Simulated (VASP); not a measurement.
# BAs (F-43m) in VASP: single point with PBE

Aim: the single point of BAs with PBE.

All numbers are computed with VASP 6.6.1; they aren't measurements. Logs are shortened: lines on timing, memory, paths and dates and some standing lists are left out, and cuts for length are marked.

## Step 1: The cell of the first run

It takes space group F-43m (No. 216, cubic). Conventional cell: a = 4.856 Å, b = 4.856 Å, c = 4.856 Å, α = 90.00°, β = 90.00°, γ = 90.00°. Within 2.8 Å of B (site symmetry -43m) lie 4 As at 2.10 Å. Within 2.8 Å of As (site symmetry -43m) lie 4 B at 2.10 Å.

## Step 2: Single point, PBE (14.32 Å³/atom)

The input, INCAR:

```
SYSTEM = BAs
ALGO = Normal
EDIFF = 1E-6
ENCUT = 560
GGA = PE
GGA_COMPAT = .FALSE.
ISIF = 2
ISMEAR = 0
LASPH = .TRUE.
LCHARG = .FALSE.
LREAL = .FALSE.
LWAVE = .FALSE.
NBANDS = 16
NELM = 120
PREC = Accurate
SIGMA = 0.01
```

The input, KPOINTS:

```
k-points
0
G
  8 8 8
  0 0 0
```

The input, POSCAR:

```
BAs
1.0
    0.0000000000      2.4282124477      2.4282124477
    2.4282124477      0.0000000000      2.4282124477
    2.4282124477      2.4282124477      0.0000000000
B As
1 1
Direct
    0.0000000000      0.0000000000      0.0000000000
    0.2500000000      0.2500000000      0.2500000000
```

Potentials or basis: VASP PAW PBE potentials, release 64 (B, As_d).

Run with:

```
> cat potpaw_PBE.64/B/POTCAR potpaw_PBE.64/As_d/POTCAR > POTCAR
> mpirun -np 1 vasp_std > vasp.out
```

OUTCAR:

```text
SYSTEM = BAs
   EDIFF = 1E-6
   ENCUT = 560
   GGA = PE
   ISIF = 2
   ISMEAR = 0
   LASPH = .TRUE.
   LREAL = .FALSE.
   NELM = 120
   PREC = Accurate

 ion  position               nearest neighbor table
   1  0.000  0.000  0.000-   2 2.10   2 2.10   2 2.10   2 2.10
   2  0.250  0.250  0.250-   1 2.10   1 2.10   1 2.10   1 2.10

  LATTYP: Found a face centered cubic cell.
 ALAT       =     4.8564248954

  Lattice vectors:

 A1 = (   0.0000000000,   2.4282124477,   2.4282124477)
 A2 = (   2.4282124477,   0.0000000000,   2.4282124477)
 A3 = (   2.4282124477,   2.4282124477,   0.0000000000)

Analysis of symmetry for initial positions (statically):
=====================================================================
 Subroutine PRICEL returns:
 Original cell was already a primitive cell.

 Routine SETGRP: Setting up the symmetry group for a
 face centered cubic supercell.

 Subroutine GETGRP returns: Found 24 space group operations
 (whereof 24 operations were pure point group operations)
 out of a pool of 48 trial point group operations.

The static configuration has the point symmetry T_d .

Analysis of symmetry for dynamics (positions and initial velocities):
=====================================================================
 Subroutine PRICEL returns:
 Original cell was already a primitive cell.

 Routine SETGRP: Setting up the symmetry group for a
 face centered cubic supercell.

 Subroutine GETGRP returns: Found 24 space group operations
 (whereof 24 operations were pure point group operations)
 out of a pool of 48 trial point group operations.

The dynamic configuration has the point symmetry T_d .

 Subroutine INISYM returns: Found 24 space group operations
 (whereof 24 operations are pure point group operations),
 and found     1 'primitive' translations

----------------------------------------------------------------------------------------

                                     Primitive cell

  volume of cell :      28.6345

  direct lattice vectors                    reciprocal lattice vectors
     0.000000000  2.428212448  2.428212448    -0.205912790  0.205912790  0.205912790
     2.428212448  0.000000000  2.428212448     0.205912790 -0.205912790  0.205912790
     2.428212448  2.428212448  0.000000000     0.205912790  0.205912790 -0.205912790

  length of vectors
     3.434010976  3.434010976  3.434010976     0.356651414  0.356651414  0.356651414

  position of ions in fractional coordinates (direct lattice)
     0.000000000  0.000000000  0.000000000
     0.250000000  0.250000000  0.250000000

  ion indices of the primitive-cell ions
   primitive index   ion index
                 1           1
                 2           2

----------------------------------------------------------------------------------------

 KPOINTS: k-points

Automatic generation of k-mesh.
 Grid dimensions read from file:
 generate k-points for:    8    8    8

 Generating k-lattice:

  Cartesian coordinates                     Fractional coordinates (reciprocal lattice)
    -0.025739099  0.025739099  0.025739099     0.125000000  0.000000000  0.000000000
     0.025739099 -0.025739099  0.025739099     0.000000000  0.125000000  0.000000000
     0.025739099  0.025739099 -0.025739099     0.000000000  0.000000000  0.125000000

  Length of vectors
     0.044581427  0.044581427  0.044581427

  Shift w.r.t. Gamma in fractional coordinates (k-lattice)
     0.000000000  0.000000000  0.000000000

 Subroutine IBZKPT returns following result:
 ===========================================

 Found     29 irreducible k-points:

 Following reciprocal coordinates:
            Coordinates               Weight
  0.000000  0.000000  0.000000      1.000000
  0.125000  0.000000  0.000000      8.000000
  0.250000  0.000000  0.000000      8.000000
  0.375000  0.000000  0.000000      8.000000
  0.500000  0.000000  0.000000      4.000000
  0.125000  0.125000  0.000000      6.000000
[... 16 lines left out ...]
  0.500000  0.250000  0.125000     48.000000
 -0.375000  0.250000  0.125000     24.000000
 [... further k-points ...]
   k-points           NKPTS =     29   k-points in BZ     NKDIM =     29   number of bands    NBANDS=     16
   number of dos      NEDOS =    301   number of ions     NIONS =      2
   total plane-waves  NPLWV =  21952
   dimension x,y,z NGX =    28 NGY =   28 NGZ =   28
   dimension x,y,z NGXF=    56 NGYF=   56 NGZF=   56
   ions per type =               1   1
   NGX,Y,Z   is equivalent  to a cutoff of  13.56, 13.56, 13.56 a.u.
   NGXF,Y,Z  is equivalent  to a cutoff of  27.11, 27.11, 27.11 a.u.
 SYSTEM =  BAs
   PREC   = accura    normal or accurate (medium, high low for compatibility)
   ISTART =      0    job   : 0-new  1-cont  2-samecut
   ICHARG =      2    charge: 1-file 2-atom 10-const
   ISPIN  =      1    spin polarized calculation?
   LNONCOLLINEAR =      F non collinear calculations
   LSORBIT =      F    spin-orbit coupling
   LASPH  =      T    aspherical Exc in radial PAW
   ENCUT  =  560.0 eV  41.16 Ry    6.42 a.u.   6.63  6.63  6.63*2*pi/ulx,y,z
   NELM   =    120;   NELMIN=  2; NELMDL= -5     # of ELM steps
   EDIFF  = 0.1E-05   stopping-criterion for ELM
   LREAL  =      F    real-space projection
   EDIFFG = 0.1E-04   stopping-criterion for IOM
   NSW    =      0    number of steps for IOM
   IBRION =     -1    ionic relax: 0-MD 1-quasi-New 2-CG
   NFREE  =      0    steps in history (QN), initial steepest desc. (CG)
   ISIF   =      2    stress and relaxation
   ISYM   =      2    0-nonsym 1-usesym 2-fastsym
   POTIM  = 0.5000    time-step for ionic-motion
   TEBEG  =    0.0;   TEEND  =   0.0 temperature during run
   PSTRESS=    0.0 pullay stress
   NELECT =      18.0000    total number of electrons
   NUPDOWN=      -1.0000    fix difference up-down
   EMIN   =  10.00;   EMAX   =-10.00  energy-range for DOS
   EFERMI =   0.00;   METHOD = LEGACY
   ISMEAR =     0;   SIGMA  =   0.01  broadening in eV -4-tet -1-fermi 0-gaus
   EFERMI_NEDOS =   21; number of points for ismear=-14 and -15
   IALGO  =     38    algorithm
   IMIX   =      4    mixing-type and parameters
     AMIX     =   0.40;   BMIX     =  1.00
     AMIX_MAG =   1.60;   BMIX_MAG =  1.00
  volume/ion in A,a.u.               =      14.32        96.62
  Fermi-wavevector in a.u.,A,eV,Ry     =   1.402391  2.650134 26.758569  1.966699
  Thomas-Fermi vector in A             =   2.525157
   LORBIT       =      0    0 simple, 1 ext, 2 COOP (PROOUT), +10 PAW based schemes
   GGA     = PE    functional components
   LHFCALC =     F    Hartree Fock is set to
   AEXX    =    0.0000 exact exchange contribution
   IVDW    =     0    specifies the selected vdW correction
   LEPSILON=     F    determine dielectric tensor
   LRPA    =     F    only Hartree local field effects (RPA)
 non-spin polarized calculation
 Gauss-broadening in eV      SIGMA  =   0.01
  energy-cutoff  :      560.00
  volume of cell :       28.63
 maximum number of plane-waves:       887
 NGX is ok and might be reduce to    28

 number of electron      17.9999995 magnetization

 Free energy of the ion-electron system (eV)
  ---------------------------------------------------
  ext. energy  EPLUGINS =         0.00000000
  ---------------------------------------------------
  free energy    TOTEN  =       -11.43305681 eV

  energy without entropy =      -11.43305681  energy(sigma->0) =      -11.43305681

 E-fermi :   4.5170     XC(G=0): -10.8935

 val. band max:        4.3313369640   @ k =   0.0000   0.0000   0.0000
 cond. band min:       5.5759753629   @ k =   0.3750   0.3750   0.0000
 fundamental gap:      1.2446383989
 Fermi energy:         4.5170293631

 k-point     1 :       0.0000    0.0000    0.0000
  band No.  band energies     occupation
      1     -31.3927      2.00000
      2     -31.3927      2.00000
      3     -31.3927      2.00000
      4     -31.3732      2.00000
      5     -31.3732      2.00000
      6     -10.6272      2.00000
[... 8 lines left out ...]
     15      17.2967      0.00000
     16      17.2967      0.00000

 k-point     2 :       0.1250    0.0000    0.0000
  band No.  band energies     occupation
      1     -31.3924      2.00000
      2     -31.3918      2.00000
      3     -31.3918      2.00000
      4     -31.3731      2.00000
      5     -31.3731      2.00000
      6     -10.3830      2.00000
[... 8 lines left out ...]
     15      15.9504      0.00000
     16      15.9504      0.00000

 k-point     3 :       0.2500    0.0000    0.0000
  band No.  band energies     occupation
      1     -31.3914      2.00000
      2     -31.3898      2.00000
      3     -31.3898      2.00000
      4     -31.3727      2.00000
      5     -31.3727      2.00000
      6      -9.6739      2.00000
[... 8 lines left out ...]
     15      15.5448      0.00000
     16      15.5448      0.00000

 k-point     4 :       0.3750    0.0000    0.0000
  band No.  band energies     occupation
      1     -31.3905      2.00000
      2     -31.3883      2.00000
      3     -31.3883      2.00000
      4     -31.3717      2.00000
      5     -31.3717      2.00000
      6      -8.6325      2.00000
[... 8 lines left out ...]
     15      16.9102      0.00000
     16      16.9102      0.00000
[... 324 lines left out ...]
 k-point    22 :       0.3750    0.2500    0.1250
  band No.  band energies     occupation
      1     -31.3929      2.00000
      2     -31.3872      2.00000
      3     -31.3865      2.00000
      4     -31.3745      2.00000
      5     -31.3709      2.00000
      6      -9.0549      2.00000
[... 8 lines left out ...]
     15      17.4207      0.00000
     16      18.1412      0.00000

 k-point    23 :       0.5000    0.2500    0.1250
  band No.  band energies     occupation
      1     -31.3912      2.00000
      2     -31.3870      2.00000
      3     -31.3845      2.00000
      4     -31.3740      2.00000
      5     -31.3708      2.00000
      6      -8.0535      2.00000
[... 8 lines left out ...]
     15      17.4194      0.00000
     16      19.4368      0.00000

 k-point    24 :      -0.3750    0.2500    0.1250
  band No.  band energies     occupation
      1     -31.3898      2.00000
      2     -31.3875      2.00000
      3     -31.3838      2.00000
      4     -31.3732      2.00000
      5     -31.3711      2.00000
      6      -7.3946      2.00000
[... 8 lines left out ...]
     15      18.3395      0.00000
     16      19.2611      0.00000

 [... further k-points ...]

------------------------ aborting loop because EDIFF is reached ----------------------------------------

  FORCE on cell =-STRESS in cart. coord.  units (eV):
  Direction    XX          YY          ZZ          XY          YZ          ZX
  --------------------------------------------------------------------------------------
  -------------------------------------------------------------------------------------
  Total       -0.6858112     -0.6858112     -0.6858112      0.0000000      0.0000000     -0.0000000
  in kB      -38.3729415    -38.3729415    -38.3729415      0.0000000      0.0000000     -0.0000000
  external PRESSURE =     -38.3729415 kB  Pullay stress =       0.0000000 kB

 VOLUME and BASIS-vectors are now :
 -----------------------------------------------------------------------------
  energy-cutoff  :      560.00
  volume of cell :       28.63
      direct lattice vectors                 reciprocal lattice vectors
     0.000000000  2.428212448  2.428212448    -0.205912790  0.205912790  0.205912790
     2.428212448  0.000000000  2.428212448     0.205912790 -0.205912790  0.205912790
     2.428212448  2.428212448  0.000000000     0.205912790  0.205912790 -0.205912790

 POSITION                                       TOTAL-FORCE (eV/Angst)
 -----------------------------------------------------------------------------------
      0.00000      0.00000      0.00000        -0.000000     -0.000000     -0.000000
      1.21411      1.21411      1.21411         0.000000      0.000000      0.000000
 -----------------------------------------------------------------------------------
    total drift:                                0.000001      0.000001      0.000001

  FREE ENERGIE OF THE ION-ELECTRON SYSTEM (eV)
  ---------------------------------------------------
  free  energy   TOTEN  =       -11.4330568092 eV

  energy  without entropy=      -11.4330568092  energy(sigma->0) =      -11.43305681
```

Run time: 15 s. Hardware: 1 thread of Intel Xeon Platinum 8488C (Sapphire Rapids), shared host; peak memory 0.15 GiB.

What came out:

- Free energy: -11.4331 eV
- Pressure: -3.8 GPa
- Band gap on the k mesh: 1.24 eV (least direct gap 3.22 eV)

Levels at points of the mesh, in eV from the valence-band top:
```csv
k point,band 6,band 7,band 8,band 9,band 10,band 11,band 12,band 13
"(0.00, 0.00, 0.00)",-14.96,0.00,0.00,0.00,3.22,3.22,3.22,4.07
"(0.50, 0.00, 0.00)",-12.27,-8.43,-1.74,-1.74,2.41,4.74,4.74,8.78
"(0.50, 0.50, 0.00)",-11.03,-8.25,-3.87,-3.87,1.49,1.50,10.93,10.93
```

Caveat: the cell stands under tension.
